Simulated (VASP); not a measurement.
Hf: single point with r2SCAN

Hf:

```
CELL_PARAMETERS angstrom
0.00000 3.35941 3.35941
3.35941 0.00000 3.35941
3.35941 3.35941 0.00000
ATOMIC_POSITIONS crystal
Hf 0.12500 0.12500 0.12500
Hf 0.87500 0.87500 0.87500
```

This isn't the form of Hf at room conditions, which is hcp.

```yaml
Program: VASP 6.6.1
Task: single point
Functional: r2SCAN
Potentials_or_basis: VASP PAW PBE potentials, release 64 (Hf_pv)
Cutoff: 520 eV
k_mesh: 10 × 10 × 10
Occupations: fermi-dirac, width 0.1 eV
Spin: no spin polarisation
```

The pressure is -2.8 GPa. The band gap on the k mesh is zero (bands 10 and 11 overlap by 0.59 eV).

Levels at points of the mesh, in eV from the Fermi level:
| k point | band 6 | band 7 | band 8 | band 9 | band 10 | band 11 | band 12 | band 13 | band 14 | band 15 |
| --- | --- | --- | --- | --- | --- | --- | --- | --- | --- | --- |
| (0.00, 0.00, 0.00) | -31.76 | -5.25 | -0.15 | -0.15 | 0.05 | 0.05 | 0.05 | 2.01 | 2.01 | 2.01 |
| (0.50, 0.00, 0.00) | -31.70 | -3.20 | -0.95 | -0.15 | -0.15 | -0.13 | 0.19 | 0.19 | 2.91 | 2.91 |
| (0.50, 0.50, 0.00) | -31.65 | -1.47 | -1.47 | -1.12 | -1.12 | 0.33 | 0.33 | 2.19 | 2.19 | 3.16 |

Run time: 77 s on 1 thread of Intel(R) Xeon(R) 6975P-C (Granite Rapids), with other jobs on the host, peak memory 0.24 GiB.

Caveat: the PAW data sets were made with another functional, which shifts forces and pressure a little; spin-orbit coupling is left out, which moves the levels of the heavy elements.
